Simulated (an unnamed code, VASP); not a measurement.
Given: the input of a run of VASP 6.6.1 on SnO.

File INCAR:

```
ALGO = Normal
EDIFF = 1E-6
ENCUT = 1340
GGA = PE
GGA_COMPAT = F
ISIF = 2
ISMEAR = -1
LASPH = T
LCHARG = F
LREAL = F
LWAVE = F
NBANDS = 28
NELM = 120
PREC = Accurate
SIGMA = 0.05
```

KPOINTS

```
k-points
0
Gamma
  8 5 6
```

The input POSCAR:

```
SnO
1.0
    3.3772242237      0.0000000000      0.0000000000
    0.0000000000      5.7116819428      0.0000000000
    0.0000000000      0.0000000000      4.2499308811
Sn O
2 2
Direct
    0.5000000000      0.7680910000      0.0131440000
    0.0000000000      0.2319090000      0.5131440000
    0.5000000000      0.1087500000      0.2368570000
    0.0000000000      0.8912500000      0.7368570000
```

Potentials or basis: VASP PAW PBE potentials, release 64 (Sn_d, O_h).

Run with:

```bash
$ cat potpaw_PBE.64/Sn_d/POTCAR potpaw_PBE.64/O_h/POTCAR > POTCAR
$ mpirun -np 1 vasp_std > vasp.out
```

Question: Translate it to the unnamed code. Potentials there: unnamed-code PAW.

Answer: As run (the cutoff follows the program's own potentials):

input.yaml

```yaml
crystal:
  lattice:
    - [3.3772242237, 0.0, 0.0]
    - [0.0, 5.7116819428, 0.0]
    - [0.0, 0.0, 4.2499308811]
  atoms:
    - { symbol: Sn, position: [0.5, 0.768091, 0.013144] }
    - { symbol: Sn, position: [0.0, 0.231909, 0.513144] }
    - { symbol: O, position: [0.5, 0.10875, 0.236857] }
    - { symbol: O, position: [0.0, 0.89125, 0.736857] }
hamiltonian:
  xc: pbe
  pseudopotentials: { kind: paw }
kpoints:
  mp_grid: { grid: [8, 5, 6] }
scf:
  occupations: { method: fermi_dirac, width: 0.05 }
output:
  forces: true
  stress: true
  eigenvalues: true
```

Potentials or basis: unnamed-code PAW.

Command:

```bash
$ dft run input.yaml --threads 2 --pin off --max-ram 5120MiB --backend cpu --events-out ev --progress --plain --runs-dir out
```

Both were run:

|  | VASP | unnamed code | unnamed code less VASP |
| --- | --- | --- | --- |
| gap on the k mesh at the Fermi level (eV) | 1.52 | 1.53 | +0.008 |
| least direct gap on the mesh (eV) | 2.11 | 2.12 | +0.009 |
| pressure (GPa) | -1.0 | -1.1 | -0.14 |
| traceless stress, the component that is largest in VASP (GPa) | -0.36 | -0.37 | -0.010 |
| rms of the force components (eV/Å) | 0.137 | 0.164 | +0.0273 |

Atom by atom the forces differ by 0.028 eV/Å (rms over components). The functional is the same, so the differences come from potentials, cutoffs and numerics.

Noted on the unnamed code's run: odd divisions of the mesh miss points on the zone boundary, where band edges often lie, so the gap on the mesh can be too wide.

Time and hardware:

|  | VASP | unnamed code |
| --- | --- | --- |
| wall time | not given | 3.8 s |
| run on | 1 core | 2 threads |
| processor | Intel Xeon Platinum 8259CL (Skylake/Cascade Lake) | Arm Neoverse V2 |
| launch command | `mpirun -np 1 vasp_std > vasp.out` | `dft run input.yaml --threads 2 --pin off --max-ram 5120MiB --backend cpu --events-out ev --progress --plain --runs-dir out` |

Each run was timed once on a shared host, so it is rough. A time includes anything else that the run computed. The unnamed code was a development build. These times show the scale of the cost.
